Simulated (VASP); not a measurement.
# La2InNi2 (P4/mbm) in VASP: single point with LDA

Aim: the single point of La2InNi2 with LDA.

Everything below comes from runs of VASP 6.6.1. Logs are shortened: lines on timing, memory, paths and dates and some standing lists are left out, and cuts for length are marked.

### Step 1. The cell of the first run

It takes space group P4/mbm (No. 127, tetragonal). The conventional cell has a = 7.421 Å, b = 7.421 Å, c = 3.781 Å, α = 90.00°, β = 90.00°, γ = 90.00°. La (site symmetry m2m) has 6 Ni at 2.85 to 2.93 Å and 4 In at 3.33 Å and 7 La at 3.68 to 3.87 Å within 3.9 Å. Within 3.9 Å of In (site symmetry 4/m) lie 4 Ni at 2.95 Å and 8 La at 3.33 Å and 2 In at 3.78 Å. Ni (site symmetry m2m) has 1 Ni at 2.54 Å and 6 La at 2.85 to 2.93 Å and 2 In at 2.95 Å within 3.4 Å.

### Step 2. Single point, LDA

Contents of INCAR:

```
SYSTEM = La2InNi2
PREC = Accurate ; ENCUT = 600
EDIFF = 1E-6 ; ISMEAR = 0
SIGMA = 0.1 ; LREAL = .FALSE.
LASPH = .TRUE. ; NELM = 200
ALGO = Normal ; ISIF = 2
LWAVE = .FALSE. ; LCHARG = .FALSE.
NBANDS = 66 ; GGA_COMPAT = .FALSE.
LMAXMIX = 6
```

Contents of KPOINTS:

```
Automatic mesh
0
G
  6 6 10
  0 0 0
```

Contents of POSCAR:

```
La2InNi2
1.0
    7.4212168222      0.0000000000      0.0000000000
    0.0000000000      7.4212168222      0.0000000000
    0.0000000000      0.0000000000      3.7808638250
La In Ni
4 2 4
Direct
    0.1751759619      0.6751759619      0.5000000000
    0.8248240381      0.3248240381      0.5000000000
    0.3248240381      0.1751759619      0.5000000000
    0.6751759619      0.8248240381      0.5000000000
    0.5000000000      0.5000000000      0.0000000000
    0.0000000000      0.0000000000      0.0000000000
    0.6211984394      0.1211984394      0.0000000000
    0.3788015606      0.8788015606      0.0000000000
    0.8788015606      0.6211984394      0.0000000000
    0.1211984394      0.3788015606      0.0000000000
```

Potentials or basis: VASP PAW LDA potentials, release 64 (La, In_d, Ni).

Started as:

```
cat potpaw_LDA.64/La/POTCAR potpaw_LDA.64/In_d/POTCAR potpaw_LDA.64/Ni/POTCAR > POTCAR
mpirun -np 1 vasp_std > vasp.out
```

OUTCAR:

```text
SYSTEM = La2InNi2
   PREC = Accurate
   ENCUT = 600
   EDIFF = 1E-6
   ISMEAR = 0
   LREAL = .FALSE.
   LASPH = .TRUE.
   NELM = 200
   ISIF = 2

 ion  position               nearest neighbor table
   1  0.175  0.675  0.500-   8 2.85   8 2.85  10 2.93   9 2.93   9 2.93  10 2.93   6 3.33   6 3.33
                             5 3.33   5 3.33   2 3.68
   2  0.825  0.325  0.500-   7 2.85   7 2.85  10 2.93   9 2.93   9 2.93  10 2.93   6 3.33   6 3.33
                             5 3.33   5 3.33   1 3.68
   3  0.325  0.175  0.500-  10 2.85  10 2.85   7 2.93   7 2.93   8 2.93   8 2.93   6 3.33   6 3.33
                             5 3.33   5 3.33   4 3.68
   4  0.675  0.825  0.500-   9 2.85   9 2.85   7 2.93   7 2.93   8 2.93   8 2.93   6 3.33   6 3.33
                             5 3.33   5 3.33   3 3.68
   5  0.500  0.500  0.000-   7 2.95   8 2.95   9 2.95  10 2.95   1 3.33   2 3.33   3 3.33   4 3.33
                             1 3.33   2 3.33   3 3.33   4 3.33
   6  0.000  0.000  0.000-   7 2.95   8 2.95   9 2.95  10 2.95   1 3.33   2 3.33   3 3.33   4 3.33
                             1 3.33   2 3.33   3 3.33   4 3.33
   7  0.621  0.121  0.000-   8 2.54   2 2.85   2 2.85   3 2.93   4 2.93   3 2.93   4 2.93   5 2.95
                             6 2.95
   8  0.379  0.879  0.000-   7 2.54   1 2.85   1 2.85   3 2.93   4 2.93   3 2.93   4 2.93   5 2.95
                             6 2.95
   9  0.879  0.621  0.000-  10 2.54   4 2.85   4 2.85   2 2.93   1 2.93   2 2.93   1 2.93   5 2.95
                             6 2.95
  10  0.121  0.379  0.000-   9 2.54   3 2.85   3 2.85   2 2.93   1 2.93   2 2.93   1 2.93   5 2.95
                             6 2.95

  LATTYP: Found a simple tetragonal cell.
 ALAT       =     7.4212168222
 C/A-ratio  =     0.5094668321

  Lattice vectors:

 A1 = (   7.4212168222,   0.0000000000,   0.0000000000)
 A2 = (   0.0000000000,   7.4212168222,   0.0000000000)
 A3 = (   0.0000000000,   0.0000000000,   3.7808638250)

Analysis of symmetry for initial positions (statically):
=====================================================================
 Subroutine PRICEL returns:
 Original cell was already a primitive cell.

 Routine SETGRP: Setting up the symmetry group for a
 simple tetragonal supercell.

 Subroutine GETGRP returns: Found 16 space group operations
 (whereof  8 operations were pure point group operations)
 out of a pool of 16 trial point group operations.

The static configuration has the point symmetry C_4h.
 The point group associated with its full space group is D_4h.

Analysis of symmetry for dynamics (positions and initial velocities):
=====================================================================
 Subroutine PRICEL returns:
 Original cell was already a primitive cell.

 Routine SETGRP: Setting up the symmetry group for a
 simple tetragonal supercell.

 Subroutine GETGRP returns: Found 16 space group operations
 (whereof  8 operations were pure point group operations)
 out of a pool of 16 trial point group operations.

The dynamic configuration has the point symmetry C_4h.
 The point group associated with its full space group is D_4h.

 Subroutine INISYM returns: Found 16 space group operations
 (whereof  8 operations are pure point group operations),
 and found     1 'primitive' translations

----------------------------------------------------------------------------------------

                                     Primitive cell

  volume of cell :     208.2290

  direct lattice vectors                    reciprocal lattice vectors
     7.421216822  0.000000000  0.000000000     0.134748792  0.000000000  0.000000000
     0.000000000  7.421216822  0.000000000     0.000000000  0.134748792  0.000000000
     0.000000000  0.000000000  3.780863825     0.000000000  0.000000000  0.264489822

  length of vectors
     7.421216822  7.421216822  3.780863825     0.134748792  0.134748792  0.264489822

  position of ions in fractional coordinates (direct lattice)
     0.175175962  0.675175962  0.500000000
     0.824824038  0.324824038  0.500000000
     0.324824038  0.175175962  0.500000000
     0.675175962  0.824824038  0.500000000
     0.500000000  0.500000000  0.000000000
     0.000000000  0.000000000  0.000000000
     0.621198439  0.121198439  0.000000000
     0.378801561  0.878801561  0.000000000
     0.878801561  0.621198439  0.000000000
     0.121198439  0.378801561  0.000000000

  ion indices of the primitive-cell ions
   primitive index   ion index
                 1           1
                 2           2
                 3           3
                 4           4
                 5           5
                 6           6
                 7           7
                 8           8
                 9           9
                10          10

----------------------------------------------------------------------------------------

 KPOINTS: Automatic mesh

Automatic generation of k-mesh.
 Grid dimensions read from file:
 generate k-points for:    6    6   10

 Generating k-lattice:

  Cartesian coordinates                     Fractional coordinates (reciprocal lattice)
     0.022458132  0.000000000  0.000000000     0.166666667  0.000000000  0.000000000
     0.000000000  0.022458132  0.000000000     0.000000000  0.166666667  0.000000000
     0.000000000  0.000000000  0.026448982     0.000000000  0.000000000  0.100000000

  Length of vectors
     0.022458132  0.022458132  0.026448982

  Shift w.r.t. Gamma in fractional coordinates (k-lattice)
     0.000000000  0.000000000  0.000000000

 Subroutine IBZKPT returns following result:
 ===========================================

 Found     60 irreducible k-points:

 Following reciprocal coordinates:
            Coordinates               Weight
  0.000000  0.000000  0.000000      1.000000
  0.166667  0.000000  0.000000      4.000000
  0.333333  0.000000  0.000000      4.000000
  0.500000  0.000000  0.000000      2.000000
  0.166667  0.166667  0.000000      4.000000
  0.333333  0.166667  0.000000      8.000000
[... 16 lines left out ...]
  0.333333  0.000000  0.200000      8.000000
  0.500000  0.000000  0.200000      4.000000
 [... further k-points ...]
   k-points           NKPTS =     60   k-points in BZ     NKDIM =     60   number of bands    NBANDS=     66
   number of dos      NEDOS =    301   number of ions     NIONS =     10
   total plane-waves  NPLWV = 108000
   dimension x,y,z NGX =    60 NGY =   60 NGZ =   30
   dimension x,y,z NGXF=   120 NGYF=  120 NGZF=   60
   ions per type =               4   2   4
   NGX,Y,Z   is equivalent  to a cutoff of  13.44, 13.44, 13.19 a.u.
   NGXF,Y,Z  is equivalent  to a cutoff of  26.88, 26.88, 26.38 a.u.
 SYSTEM =  La2InNi2
   PREC   = accura    normal or accurate (medium, high low for compatibility)
   ISTART =      0    job   : 0-new  1-cont  2-samecut
   ICHARG =      2    charge: 1-file 2-atom 10-const
   ISPIN  =      1    spin polarized calculation?
   LNONCOLLINEAR =      F non collinear calculations
   LSORBIT =      F    spin-orbit coupling
   LASPH  =      T    aspherical Exc in radial PAW
   ENCUT  =  600.0 eV  44.10 Ry    6.64 a.u.  14.82 14.82  7.55*2*pi/ulx,y,z
   NELM   =    200;   NELMIN=  2; NELMDL= -5     # of ELM steps
   EDIFF  = 0.1E-05   stopping-criterion for ELM
   LREAL  =      F    real-space projection
   EDIFFG = 0.1E-04   stopping-criterion for IOM
   NSW    =      0    number of steps for IOM
   IBRION =     -1    ionic relax: 0-MD 1-quasi-New 2-CG
   NFREE  =      0    steps in history (QN), initial steepest desc. (CG)
   ISIF   =      2    stress and relaxation
   ISYM   =      2    0-nonsym 1-usesym 2-fastsym
   POTIM  = 0.5000    time-step for ionic-motion
   TEBEG  =    0.0;   TEEND  =   0.0 temperature during run
   PSTRESS=    0.0 pullay stress
   NELECT =     110.0000    total number of electrons
   NUPDOWN=      -1.0000    fix difference up-down
   EMIN   =  10.00;   EMAX   =-10.00  energy-range for DOS
   EFERMI =   0.00;   METHOD = LEGACY
   ISMEAR =     0;   SIGMA  =   0.10  broadening in eV -4-tet -1-fermi 0-gaus
   EFERMI_NEDOS =   21; number of points for ismear=-14 and -15
   IALGO  =     38    algorithm
   IMIX   =      4    mixing-type and parameters
     AMIX     =   0.40;   BMIX     =  1.00
     AMIX_MAG =   1.60;   BMIX_MAG =  1.00
  volume/ion in A,a.u.               =      20.82       140.52
  Fermi-wavevector in a.u.,A,eV,Ry     =   1.323403  2.500868 23.829166  1.751394
  Thomas-Fermi vector in A             =   2.453013
   LORBIT       =      0    0 simple, 1 ext, 2 COOP (PROOUT), +10 PAW based schemes
   GGA     = CA    functional components
   LHFCALC =     F    Hartree Fock is set to
   AEXX    =    0.0000 exact exchange contribution
   IVDW    =     0    specifies the selected vdW correction
   LEPSILON=     F    determine dielectric tensor
   LRPA    =     F    only Hartree local field effects (RPA)
 non-spin polarized calculation
 Gauss-broadening in eV      SIGMA  =   0.10
  energy-cutoff  :      600.00
  volume of cell :      208.23
 maximum number of plane-waves:      6982
 NGX is ok and might be reduce to    60

 number of electron     110.0000038 magnetization

 Free energy of the ion-electron system (eV)
  ---------------------------------------------------
  ext. energy  EPLUGINS =         0.00000000
  ---------------------------------------------------
  free energy    TOTEN  =       -59.66593282 eV

  energy without entropy =      -59.63180629  energy(sigma->0) =      -59.64886955

 E-fermi :   9.3822     XC(G=0): -11.4187

 val. band max:        9.3714944125   @ k =   0.5000   0.5000   0.5000
 cond. band min:       9.3828591495   @ k =   0.3333   0.1667   0.3000
 fundamental gap:      0.0113647370
 Fermi energy:         9.3822121071

 k-point     1 :       0.0000    0.0000    0.0000
  band No.  band energies     occupation
      1     -22.6269      2.00000
      2     -22.5256      2.00000
      3     -22.5256      2.00000
      4     -22.5198      2.00000
      5      -7.1847      2.00000
      6      -6.8984      2.00000
[... 58 lines left out ...]
     65      11.4381      0.00000
     66      11.4433      0.00000

 k-point     2 :       0.1667    0.0000    0.0000
  band No.  band energies     occupation
      1     -22.6216      2.00000
      2     -22.5396      2.00000
      3     -22.5238      2.00000
      4     -22.5130      2.00000
      5      -7.1666      2.00000
      6      -6.8867      2.00000
[... 1576 lines left out ...]
     65      11.5177      0.00000
     66      11.5194      0.00000

 [... further k-points ...]
[... 5 lines left out ...]
  --------------------------------------------------------------------------------------
  -------------------------------------------------------------------------------------
  Total       -0.2644949     -0.2644949     -0.3054589      0.0000000     -0.0000000      0.0000000
  in kB       -2.0351037     -2.0351037     -2.3502937      0.0000000     -0.0000000      0.0000000
  external PRESSURE =      -2.1401671 kB  Pullay stress =       0.0000000 kB

 VOLUME and BASIS-vectors are now :
 -----------------------------------------------------------------------------
  energy-cutoff  :      600.00
  volume of cell :      208.23
      direct lattice vectors                 reciprocal lattice vectors
     7.421216822  0.000000000  0.000000000     0.134748792  0.000000000  0.000000000
     0.000000000  7.421216822  0.000000000     0.000000000  0.134748792  0.000000000
     0.000000000  0.000000000  3.780863825     0.000000000  0.000000000  0.264489822

 POSITION                                       TOTAL-FORCE (eV/Angst)
 -----------------------------------------------------------------------------------
      1.30002      5.01063      1.89043        -0.004196     -0.004196      0.000000
      6.12120      2.41059      1.89043         0.004196      0.004196      0.000000
      2.41059      1.30002      1.89043         0.004196     -0.004196      0.000000
      5.01063      6.12120      1.89043        -0.004196      0.004196     -0.000000
      3.71061      3.71061      0.00000         0.000000      0.000000      0.000000
      0.00000      0.00000      0.00000         0.000000      0.000000      0.000000
      4.61005      0.89944      0.00000         0.005265      0.005265      0.000000
      2.81117      6.52178      0.00000        -0.005265     -0.005265      0.000000
      6.52178      4.61005      0.00000        -0.005265      0.005265      0.000000
      0.89944      2.81117      0.00000         0.005265     -0.005265     -0.000000
 -----------------------------------------------------------------------------------
    total drift:                                0.000000      0.000000      0.000000

  FREE ENERGIE OF THE ION-ELECTRON SYSTEM (eV)
  ---------------------------------------------------
  free  energy   TOTEN  =       -59.6659328212 eV

  energy  without entropy=      -59.6318062867  energy(sigma->0) =      -59.64886955
```

It took 20 min on 1 thread of AMD EPYC 9R45 (Zen 5), shared host; peak memory 0.85 GiB.

What came out:

- Free energy: -59.6659 eV
- Pressure: -0.2 GPa
- Largest force: 0.007 eV/Å
- Band gap on the k mesh: zero (bands 55 and 56 overlap by 1.08 eV)

Forces in eV/Å, atoms in the order of the input:
```
La  -0.004 -0.004  0.000
La   0.004  0.004  0.000
La   0.004 -0.004  0.000
La  -0.004  0.004  0.000
In   0.000  0.000  0.000
In   0.000  0.000  0.000
Ni   0.005  0.005  0.000
Ni  -0.005 -0.005  0.000
Ni  -0.005  0.005  0.000
Ni   0.005 -0.005  0.000
```

Caveat: spin-orbit coupling is left out, which moves the levels of the heavy elements. Spin polarisation is off, so any magnetic state and its effect on volume and gap are missing.
